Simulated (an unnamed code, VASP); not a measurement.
One calculation of P, two programs

The input INCAR:

```
ALGO = Normal
EDIFF = 1E-6
ENCUT = 520
GGA = PS
ISIF = 2
ISMEAR = 0
LASPH = True
LCHARG = False
LREAL = False
LWAVE = False
NBANDS = 18
NELM = 80
PREC = Accurate
SIGMA = 0.05
```

File KPOINTS:

```
k-points
0
Gamma
  8 1 6
```

POSCAR

```
P
1.0
    3.2837277200      0.0000000000      0.0000000000
    0.0000000000     34.8570309900      0.0000000000
    0.0000000000      0.0000000000      4.5857638629
P
4
Direct
    0.0000000000      0.9702614300      0.5921507200
    0.0000000000      0.0297385700      0.4078492800
    0.5000000000      0.0297385700      0.0921507200
    0.5000000000      0.9702614300      0.9078492800
```

Input for the unnamed code:

```yaml
crystal:
  lattice:
    - [3.28372772, 0.0, 0.0]
    - [0.0, 34.85703099, 0.0]
    - [0.0, 0.0, 4.5857638629]
  atoms:
    - { symbol: P, position: [0.0, 0.97026143, 0.59215072] }
    - { symbol: P, position: [0.0, 0.02973857, 0.40784928] }
    - { symbol: P, position: [0.5, 0.02973857, 0.09215072] }
    - { symbol: P, position: [0.5, 0.97026143, 0.90784928] }
basis:
  ecutwfc: 420
kpoints:
  mp_grid: { grid: [8, 1, 6] }
hamiltonian:
  xc: pbesol
scf:
  occupations: { method: gaussian, width: 0.05 }
output:
  forces: true
  stress: true
  eigenvalues: true
```

Change from the starting cell: strain -0.0100 x Voigt [0, 0, 1, 0, 0, 0], atoms carried along.

Alike in both runs: task single point; functional PBEsol; k mesh 8 × 1 × 6; occupations gaussian, width 0.05 eV; no spin polarisation.

```csv
,VASP,unnamed code
version,VASP 6.6.1,unnamed code
potentials or method,"VASP PAW PBE potentials, release 64 (P)","scalar-relativistic, plane waves, PAW"
plane-wave cutoff (eV),520,420
valence electrons in the cell,20,20
```

|  | VASP | unnamed code | unnamed code less VASP |
| --- | --- | --- | --- |
| gap on the k mesh at the Fermi level (eV) | 0.84 | 0.82 | -0.014 |
| least direct gap on the mesh (eV) | 0.84 | 0.82 | -0.014 |
| rms of the force components (eV/Å) | 0.238 | 0.246 | +0.0085 |

VASP's potentials were made for PBE, not for PBEsol. Atom by atom the forces differ by 0.011 eV/Å (rms over components). With one functional, cell and mesh, what is left measures potentials, basis and numerics.

How long it took:

- unnamed code: 9.9 s of wall time on 1 thread of an Arm Neoverse V1, started by `dft run input.yaml --threads 1 --pin off --max-ram 2560MiB --backend cpu --events-out ev --progress --plain --runs-dir out`.

Each run was timed once on a host shared with other jobs, which can slow it. A time includes anything else that the run computed. The unnamed code was a development build. These times show the scale of the cost.
